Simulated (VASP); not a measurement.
# KCl (I4/mmm) in VASP: further runs, part 2 of 2

VASP 6.6.1. The steps go on from the part before.

## (4) Single point, PBEsol (in-plane strain +0.01)

INCAR

```
SYSTEM = KCl
ALGO = Normal ; EDIFF = 1E-6
ENCUT = 500 ; GGA = PS
GGA_COMPAT = .FALSE. ; ISIF = 2
ISMEAR = 0 ; LASPH = .TRUE.
LCHARG = .FALSE. ; LREAL = .FALSE.
LWAVE = .FALSE. ; NBANDS = 15
NELM = 120 ; PREC = Accurate
SIGMA = 0.01
```

KPOINTS

```
k-points
0
G
  6 6 6
  0 0 0
```

POSCAR

```
KCl
1.0
    3.1524903570      3.1524903570      0.0000000000
   -3.1524903570      3.1524903570      0.0000000000
    0.0000000000      3.1524903570      3.1025499157
K Cl
1 1
Direct
    0.0000000000      0.0000000000      0.0000000000
    0.5000000000      0.5000000000      0.0000000000
```

Command:

```console
$ cat potpaw_PBE.64/K_sv/POTCAR potpaw_PBE.64/Cl/POTCAR > POTCAR
$ mpirun -np 1 vasp_std > vasp.out
```

Run time: 46 s. Hardware: 1 thread of AMD EPYC 7R13, shared host; peak memory 0.2 GiB.

It converged, with:

```
Free energy            : -7.0218 eV
Pressure               : -0.2 GPa
Band gap on the k mesh : 5.05 eV
```

Stress tensor (GPa, compression positive):
```
-0.39  0.00  0.00
 0.00 -0.39  0.00
 0.00  0.00  0.19
```

Levels at points of the mesh, in eV from the valence-band top:
```tsv
k point	band 4	band 5	band 6	band 7	band 8	band 9	band 10	band 11	band 12	band 13
(0.00, 0.00, 0.00)	-10.55	-10.55	-0.01	-0.01	0.00	5.05	8.26	8.26	8.36	9.14
(0.50, 0.00, 0.00)	-10.56	-10.31	-1.11	-0.35	-0.35	7.45	8.52	10.49	10.52	11.26
(0.50, 0.50, 0.00)	-10.62	-10.61	-0.70	-0.23	-0.23	6.39	8.26	9.92	10.19	10.60
(0.00, 0.00, 0.50)	-10.62	-10.62	-0.67	-0.25	-0.25	6.37	8.28	10.02	10.23	10.61
```

Caveat: the cell differs from its parent crystal (in-plane strain +0.01); the PAW data sets were made with another functional, which shifts forces and pressure a little.

## (5) Single point, PBEsol (film at in-plane strain +0.01)

INCAR

```
PREC     = Accurate       # precision mode
ENCUT    = 500            # plane-wave cutoff, eV
EDIFF    = 1E-6           # SCF threshold, eV
ISMEAR   = 0              # smearing method
SIGMA    = 0.01           # smearing width, eV
LREAL    = F              # projectors in reciprocal space
LASPH    = T              # aspherical terms in the spheres
NELM     = 120            # most SCF steps
ALGO     = Normal         # electronic algorithm
ISIF     = 2              # what is computed and relaxed
LWAVE    = F              # write WAVECAR
LCHARG   = F              # write CHGCAR
GGA      = PS             # functional
NBANDS   = 15             # bands
GGA_COMPAT= F
```

KPOINTS

```
Automatic mesh
0
Gamma
  6 6 6
```

Edit POSCAR of step 4 so:

```diff
@@ -4,3 +4,3 @@
    -3.1524903570      3.1524903570      0.0000000000
-    0.0000000000      3.1524903570      3.1025499157
+    0.0000000000      3.1524903570      3.1130834367
 K Cl
```

Potentials or basis: VASP PAW PBE potentials, release 64 (K_sv, Cl).

Command:

```console
$ cat potpaw_PBE.64/K_sv/POTCAR potpaw_PBE.64/Cl/POTCAR > POTCAR
$ mpirun -np 1 vasp_std > vasp.out
```

OUTCAR:

```text
PREC = Accurate
   ENCUT = 500
   EDIFF = 1E-6
   ISMEAR = 0
   LREAL = F
   LASPH = T
   NELM = 120
   ISIF = 2
   GGA = PS

 ion  position               nearest neighbor table
   1  0.000  0.000  0.000-   2 3.11   2 3.11   2 3.15   2 3.15   2 3.15   2 3.15
   2  0.500  0.500  0.000-   1 3.11   1 3.11   1 3.15   1 3.15   1 3.15   1 3.15

  LATTYP: Found a body centered tetragonal cell.
 ALAT       =     4.4582946181
 C/A-ratio  =     1.3965355381

  Lattice vectors:

 A1 = (   3.1524903570,   0.0000000000,  -3.1130834367)
 A2 = (  -3.1524903570,   0.0000000000,  -3.1130834367)
 A3 = (   0.0000000000,   3.1524903570,   3.1130834367)

Analysis of symmetry for initial positions (statically):
=====================================================================
 Subroutine PRICEL returns:
 Original cell was already a primitive cell.

 Routine SETGRP: Setting up the symmetry group for a
 body centered tetragonal supercell.

 Subroutine GETGRP returns: Found 16 space group operations
 (whereof 16 operations were pure point group operations)
 out of a pool of 16 trial point group operations.

The static configuration has the point symmetry D_4h.

Analysis of symmetry for dynamics (positions and initial velocities):
=====================================================================
 Subroutine PRICEL returns:
 Original cell was already a primitive cell.

 Routine SETGRP: Setting up the symmetry group for a
 body centered tetragonal supercell.

 Subroutine GETGRP returns: Found 16 space group operations
 (whereof 16 operations were pure point group operations)
 out of a pool of 16 trial point group operations.

The dynamic configuration has the point symmetry D_4h.

 Subroutine INISYM returns: Found 16 space group operations
 (whereof 16 operations are pure point group operations),
 and found     1 'primitive' translations

----------------------------------------------------------------------------------------

                                     Primitive cell

  volume of cell :      61.8769
[... 120 lines left out ...]
 non-spin polarized calculation
 Gauss-broadening in eV      SIGMA  =   0.01
  energy-cutoff  :      500.00
  volume of cell :       61.88
 maximum number of plane-waves:      1588
 NGX is ok and might be reduce to    36

 number of electron      16.0000000 magnetization

 Free energy of the ion-electron system (eV)
  ---------------------------------------------------
  ext. energy  EPLUGINS =         0.00000000
  ---------------------------------------------------
  free energy    TOTEN  =        -7.02196065 eV

  energy without entropy =       -7.02196065  energy(sigma->0) =       -7.02196065

 E-fermi :  -1.8303     XC(G=0):  -7.7495

 val. band max:       -1.8724741245   @ k =   0.0000   0.0000   0.0000
 cond. band min:       3.1648251935   @ k =   0.0000   0.0000   0.0000
 fundamental gap:      5.0372993180
 Fermi energy:        -1.8302647017

 k-point     1 :       0.0000    0.0000    0.0000
  band No.  band energies     occupation
      1     -28.9063      2.00000
      2     -13.9781      2.00000
      3     -12.4333      2.00000
      4     -12.4326      2.00000
      5     -12.4326      2.00000
      6      -1.8816      2.00000
      7      -1.8816      2.00000
      8      -1.8725      2.00000
      9       3.1648      0.00000
     10       6.3913      0.00000
     11       6.3913      0.00000
     12       6.4748      0.00000
     13       7.2781      0.00000
     14       7.3399      0.00000
[... 401 lines left out ...]
      2     -14.0202      2.00000
      3     -12.5156      2.00000
      4     -12.4952      2.00000
      5     -12.3250      2.00000
      6      -2.6158      2.00000
      7      -2.3325      2.00000
      8      -2.2436      2.00000
      9       5.9428      0.00000
     10       6.1953      0.00000
     11       7.8199      0.00000
     12       8.0919      0.00000
     13       9.3196      0.00000
     14       9.8441      0.00000
     15       9.9644      0.00000

 [... further k-points ...]

------------------------ aborting loop because EDIFF is reached ----------------------------------------

  FORCE on cell =-STRESS in cart. coord.  units (eV):
  Direction    XX          YY          ZZ          XY          YZ          ZX
  --------------------------------------------------------------------------------------
  -------------------------------------------------------------------------------------
  Total       -0.1566158     -0.1566158      0.0150425      0.0000000      0.0000000     -0.0000000
  in kB       -4.0552522     -4.0552522      0.3894948      0.0000000      0.0000000     -0.0000000
  external PRESSURE =      -2.5736699 kB  Pullay stress =       0.0000000 kB

 VOLUME and BASIS-vectors are now :
 -----------------------------------------------------------------------------
  energy-cutoff  :      500.00
  volume of cell :       61.88
      direct lattice vectors                 reciprocal lattice vectors
     3.152490357  3.152490357  0.000000000     0.158604767  0.158604767 -0.160612464
    -3.152490357  3.152490357  0.000000000    -0.158604767  0.158604767 -0.160612464
     0.000000000  3.152490357  3.113083437     0.000000000  0.000000000  0.321224927

 POSITION                                       TOTAL-FORCE (eV/Angst)
 -----------------------------------------------------------------------------------
      0.00000      0.00000      0.00000         0.000000     -0.000000      0.000000
      0.00000      3.15249      0.00000        -0.000000      0.000000      0.000000
 -----------------------------------------------------------------------------------
    total drift:                               -0.000000      0.000000     -0.000000

  FREE ENERGIE OF THE ION-ELECTRON SYSTEM (eV)
  ---------------------------------------------------
  free  energy   TOTEN  =        -7.0219606536 eV

  energy  without entropy=       -7.0219606536  energy(sigma->0) =       -7.02196065
```

stdout:

```text
POSCAR found type information on POSCAR K Cl
 POSCAR found :  2 types and       2 ions
 scaLAPACK will be used
 -----------------------------------------------------------------------------
|                                                                             |
|                                                                             |
|     You enforced a specific xc type in the INCAR file but a different       |
|     I HOPE YOU KNOW WHAT YOU ARE DOING!                                     |
|                                                                             |
 -----------------------------------------------------------------------------

 LDA part: xc-table for (Slater+PW92), standard interpolation
 POSCAR, INCAR and KPOINTS ok, starting setup
 FFT: planning ... GRIDC
 FFT: planning ... GRID_SOFT
 FFT: planning ... GRID
 WAVECAR not read
 entering main loop
```

It took 42 s on 1 thread of AMD EPYC 7R13, shared host; peak memory 0.2 GiB.

Results:

* Free energy: -7.0220 eV
* Pressure: -0.3 GPa
* Band gap on the k mesh: 5.04 eV

Stress tensor (GPa, compression positive):
```
-0.41  0.00  0.00
 0.00 -0.41  0.00
 0.00  0.00  0.04
```

Levels at points of the mesh, in eV from the valence-band top:
```
           k point  band 6  band 7  band 8  band 9  band 10  band 11
(0.00, 0.00, 0.00)   -0.01   -0.01    0.00    5.04     8.26     8.26
(0.50, 0.00, 0.00)   -1.10   -0.35   -0.35    7.44     8.51    10.49
(0.50, 0.50, 0.00)   -0.69   -0.23   -0.23    6.39     8.25     9.91
(0.00, 0.00, 0.50)   -0.67   -0.25   -0.25    6.38     8.26     9.99
```

Caveat: the cell differs from its parent crystal (film at in-plane strain +0.01); the PAW data sets were made with another functional, which shifts forces and pressure a little.

## (6) Overview

```tsv
cell	gap on the mesh (eV)	pressure (GPa)
a = 4.436, b = 4.436, c = 4.419 Å, angles 59.9, 59.9, 90.0°, 2 atoms	5.07	-0.1
a = 4.458, b = 4.458, c = 4.431 Å, angles 59.8, 59.8, 90.0°, 2 atoms	5.04	-0.3
a = 4.458, b = 4.458, c = 4.423 Å, angles 59.7, 59.7, 90.0°, 2 atoms	5.05	-0.2
```

Alike in all rows: task single point; level PBEsol; potentials or basis VASP PAW PBE potentials, release 64 (K_sv, Cl); no spin polarisation; k mesh 6 × 6 × 6; cutoff (eV) 500; smearing gaussian 0.01 eV.

Caveats: the PAW data sets were made with another functional, which shifts forces and pressure a little.

Absolute energies hang on the potentials; compare differences alone.
